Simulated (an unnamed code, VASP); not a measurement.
**TiAl5 in VASP and in the unnamed code**

```xyz
6
Lattice="-2.7724 2.7724 3.1560 2.7724 -2.7724 3.1560 2.7724 2.7724 -3.1560" Properties=species:S:1:pos:R:3 pbc="T T T"
Ti    0.0000    0.0000    3.1560
Al    1.3862    1.3862    1.5780
Al    1.3862    1.3862   -1.5780
Al   -1.3862    1.3862    1.5780
Al    1.3862   -1.3862    1.5780
Al    0.0000    0.0000    0.0000
```

Alike in both runs: task relaxation of cell and atoms; functional PBE; k mesh 4 × 4 × 4; occupations gaussian, width 0.1 eV; no spin polarisation.

|  | VASP | unnamed code |
| --- | --- | --- |
| version | VASP 6.6.1 | unnamed code |
| potentials or method | VASP PAW PBE potentials, release 64 (Ti_sv, Al), cutoff 600 eV | scalar-relativistic, plane waves, PAW |
| valence electrons in the cell | 27 | 27 |

|  | VASP | unnamed code | unnamed code less VASP |
| --- | --- | --- | --- |
| gap on the k mesh at the Fermi level, each at its own relaxed structure (eV) | none | none | - |
| relaxed volume (Å³/atom) | 19.79 | 19.75 | -0.043 |
| relaxed cell length with the largest relative difference (Å) | 5.398 | 5.393 | -0.0051 |

A gap of «none» marks a metal or a gap that the smearing closes.

The k mesh is coarse, so the values compare programs but aren't converged. Noted on VASP's run: the volume moved by over 15 %.

Run times:

- unnamed code: 22 s of wall time on 1 thread of an Arm Neoverse V1, started by `dft run input.yaml --threads 1 --pin off --max-ram 2560MiB --backend cpu --events-out ev --progress --plain --runs-dir out`.

Each time is that of a single run on a host shared with other jobs, which can slow it. The unnamed code's time covers its whole relaxation, of 10 steps. The unnamed code was a development build. These times show the scale of the cost.
